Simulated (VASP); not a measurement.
Write the native input for VASP 6.6.1 that does the following.

```
Task                   : relaxation of cell and atoms
Functional             : PBE
Potentials or basis    : VASP PAW PBE potentials, release 64 (Mo_sv)
Cutoff                 : 500 eV
k mesh                 : 17 × 17 × 17
Occupations            : fermi-dirac, width 0.05 eV
Spin                   : no spin polarisation
Dipole correction      : no
Further INCAR settings : ALGO = Normal; EDIFF = 1e-07; IBRION = 2; EDIFFG = -0.01; NSW = 80; ISIF = 3
```

The structure of Mo lies in POSCAR:

```
Mo
1.0
   -1.5736500000      1.5736500000      1.5736500000
    1.5736500000     -1.5736500000      1.5736500000
    1.5736500000      1.5736500000     -1.5736500000
Mo
1
Direct
    0.0000000000      0.0000000000      0.0000000000
```

The input as run:

INCAR

```
ALGO = Normal
EDIFF = 1E-7
EDIFFG = -0.01
ENCUT = 500
GGA = PE
GGA_COMPAT = F
IBRION = 2
ISIF = 3
ISMEAR = -1
LASPH = T
LCHARG = F
LREAL = F
LWAVE = F
NELM = 120
NELMIN = 4
NSW = 80
PREC = Accurate
SIGMA = 0.05
```

KPOINTS

```
k-points
0
Gamma
  17 17 17
```

Potentials or basis: VASP PAW PBE potentials, release 64 (Mo_sv).

Run with:

```sh
$ cat potpaw_PBE.64/Mo_sv/POTCAR > POTCAR
$ mpirun -np 1 vasp_std > vasp.out
```

Results of the run:

- Relaxed volume: 15.83 Å³/atom
- Relaxed cell: a = 2.740 Å, b = 2.740 Å, c = 2.740 Å, α = 109.47°, β = 109.47°, γ = 109.47°
- Space group after relaxing (to 0.1 Å): Im-3m (No. 229)
- Energy gained by relaxing: 3.0 meV/atom
- Ionic steps: 3
- Pressure after relaxing: -0.1 GPa
- Band gap on the k mesh: zero (bands 7 and 8 overlap by 5.02 eV)

Wall time 50 s on 1 thread of Intel Xeon 8481C, on a shared host, peak memory 0.15 GiB.
